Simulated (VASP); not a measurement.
Al2Cu: single point with r2SCAN

The system is Al2Cu.

```xyz
3
Lattice="4.0267 0.0000 0.0000 0.0000 4.0267 0.0000 0.0000 0.0000 2.8086" Properties=species:S:1:pos:R:3 pbc="T T T"
Al    2.0134    0.0000    1.4043
Al    0.0000    2.0134    1.4043
Cu    0.0000    0.0000    0.0000
```

This cell differs from its parent crystal: strain -0.015 along x and y, -0.015 along z.

```yaml
Program: VASP 6.6.1
Task: single point
Functional: r2SCAN
Potentials_or_basis: VASP PAW PBE potentials, release 64 (Al, Cu)
Cutoff: 520 eV
k_mesh: 12 × 12 × 16
Occupations: gaussian, width 0.15 eV
Spin: no spin polarisation
```

The pressure is 5.0 GPa and the band gap on the k mesh is zero (an odd number of electrons rules out a gap without spin polarisation).

Stress tensor (GPa, compression positive):
```
5.25 0.00 0.00
0.00 5.25 0.00
0.00 0.00 4.48
```

Levels at points of the mesh, in eV from the Fermi level:
| k point | band 6 | band 7 | band 8 | band 9 | band 10 | band 11 | band 12 | band 13 |
| --- | --- | --- | --- | --- | --- | --- | --- | --- |
| (0.00, 0.00, 0.00) | -4.39 | -2.74 | -2.74 | 0.25 | 0.99 | 6.91 | 6.91 | 7.02 |
| (0.50, 0.00, 0.00) | -4.42 | -4.39 | -1.30 | 1.68 | 1.97 | 2.33 | 8.51 | 9.08 |
| (0.50, 0.50, 0.00) | -4.63 | -4.42 | -4.42 | -2.66 | 9.12 | 9.12 | 10.40 | 11.08 |
| (0.00, 0.00, 0.50) | -4.46 | -3.21 | 2.80 | 2.82 | 2.82 | 2.91 | 2.91 | 3.32 |
| (0.50, 0.00, 0.50) | -4.52 | -3.44 | -2.62 | -1.68 | 4.12 | 4.21 | 4.87 | 6.02 |
| (0.50, 0.50, 0.50) | -3.86 | -2.57 | -2.57 | -0.99 | -0.81 | 0.37 | 0.37 | 2.64 |

It took 9.5 min on 1 thread of Intel(R) Xeon(R) Platinum 8488C (Sapphire Rapids), on a shared host, peak memory 0.3 GiB.

Caveat: the cell differs from its parent crystal (strain -0.015 along x and y, -0.015 along z); the cell stands under pressure; the PAW data sets were made with another functional, which shifts forces and pressure a little.
